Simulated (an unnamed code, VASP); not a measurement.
Two plane-wave programs on Al2O3

```
CELL_PARAMETERS angstrom
2.35826 1.36154 2.38649
-2.35826 1.36154 2.38649
0.00000 -2.72308 2.38649
ATOMIC_POSITIONS crystal
Al 0.29932 0.29932 0.29932
Al 0.70068 0.70068 0.70068
O 0.19724 0.80276 0.50000
O 0.50000 0.19724 0.80276
O 0.80276 0.50000 0.19724
```

Alike in both runs: functional PBE; k mesh 6 × 6 × 6; occupations gaussian, width 0.1 eV; no spin polarisation.

The unnamed code relaxed the structure, and its values are those at the end. VASP's run is a single point on that final structure, the one shown.

```csv
,VASP,unnamed code
version,VASP 6.6.1,unnamed code
potentials or method,"VASP PAW PBE potentials, release 64 (Al, O), cutoff 600 eV","scalar-relativistic, plane waves, PAW"
valence electrons in the cell,24,24
```

```tsv
	VASP	unnamed code	unnamed code less VASP
gap on the k mesh at the Fermi level (eV)	3.36	3.37	+0.010
least direct gap on the mesh (eV)	4.38	4.38	+0.006
pressure (GPa)	-0.4	0.0	+0.40
rms of the force components (eV/Å)	0.004	0.005	+0.0008
```

With one functional, cell and mesh, what is left measures potentials, basis and numerics.

Cost of the runs:

- unnamed code: 27 s of wall time on 1 thread of an Arm Neoverse V1, started by `dft run input.yaml --threads 1 --pin off --max-ram 2560MiB --backend cpu --events-out ev --progress --plain --runs-dir out`.

Each time is that of a single run on a shared host, so it is rough. The unnamed code's time covers its whole relaxation, of 11 steps. The unnamed code was a development build. These times show the scale of the cost.
